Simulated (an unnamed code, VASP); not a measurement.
**Zn: VASP beside the unnamed code**

```
CELL_PARAMETERS angstrom
2.66480 0.00000 0.00000
-1.33240 2.20393 0.00000
0.00000 0.00000 4.94670
ATOMIC_POSITIONS crystal
Zn 0.33333 0.66667 0.25000
Zn 0.66667 0.33333 0.75000
```

Change from the starting cell: strain -0.0450 x Voigt [0, 1, 0, 0, 0, 0], atoms carried along.

Alike in both runs: task single point; functional PBE; k mesh 24 × 24 × 10; occupations gaussian, width 0.15 eV; no spin polarisation.

|  | VASP | unnamed code |
| --- | --- | --- |
| version | VASP 6.6.1 | unnamed code |
| potentials or method | VASP PAW PBE potentials, release 64 (Zn) | scalar-relativistic, plane waves, PAW |
| plane-wave cutoff (eV) | 520 | 420 |
| valence electrons in the cell | 24 | 24 |

```tsv
	VASP	unnamed code	unnamed code less VASP
gap on the k mesh at the Fermi level (eV)	none	none	-
pressure (GPa)	5.2	4.3	-0.95
traceless stress, the component that is largest in VASP (GPa)	4.28	4.17	-0.109
```

A gap of «none» marks a metal or a gap that the smearing closes. The functional is the same, so the differences come from potentials, cutoffs and numerics.

How long it took:

- unnamed code: 20 s of wall time on 1 thread of an Arm Neoverse V2, started by `dft run input.yaml --threads 1 --pin off --max-ram 2560MiB --backend cpu --events-out ev --progress --plain --runs-dir out`.

Each time is that of a single run on a host shared with other jobs, which can slow it. A time includes anything else that the run computed. The unnamed code was a development build. These times show the scale of the cost.
